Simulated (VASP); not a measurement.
Input of a VASP 6.6.1 run:

INCAR

```
SYSTEM = TaSe2
ALGO = Normal
DIPOL = 0.5 0.5 0.631
EDIFF = 1E-6
ENCUT = 400
GGA = PS
GGA_COMPAT = .FALSE.
IDIPOL = 3
ISIF = 2
ISMEAR = 0
IVDW = 13
LASPH = .TRUE.
LCHARG = .FALSE.
LDIPOL = .TRUE.
LREAL = .FALSE.
LWAVE = .FALSE.
NBANDS = 18
NELM = 120
NELMDL = -8
PREC = Accurate
SIGMA = 0.04
```

File KPOINTS:

```
k-points
0
G
  12 12 1
  0 0 0
```

The input POSCAR:

```
TaSe2
1.0
    3.4345209457      0.0000000000      0.0000000000
   -1.7172604729      2.9743823888      0.0000000000
    0.0000000000      0.0000000000     25.1600000000
Se Ta
2 1
Direct
    0.3333333333      0.6666666667      0.5646753361
    0.3333333333      0.6666666667      0.6966988257
    0.0000000000      0.0000000000      0.6303579284
```

Potentials or basis: VASP PAW PBE potentials, release 64 (Se, Ta_pv).

The run is started by

```sh
$ cat potpaw_PBE.64/Se/POTCAR potpaw_PBE.64/Ta_pv/POTCAR > POTCAR
$ mpirun -np 1 vasp_std > vasp.out
```

Task: Predict the largest force.

Result: 0.171 eV/Å.

Task: Estimate the dispersion energy per atom.

Result: -0.137 eV.

Forces in eV/Å, atoms in the order of the input:
```
Se   0.000  0.000 -0.128
Se   0.000  0.000 -0.043
Ta   0.000  0.000  0.171
```

Caveat: the PAW data sets were made with another functional, which shifts forces and pressure a little.

The PBEsol+D4 single point behind this (3 atoms in its input) took 84 s of wall time on one MPI rank of Intel Xeon Platinum 8375C (Ice Lake). The host was shared with other jobs, which can slow a run.
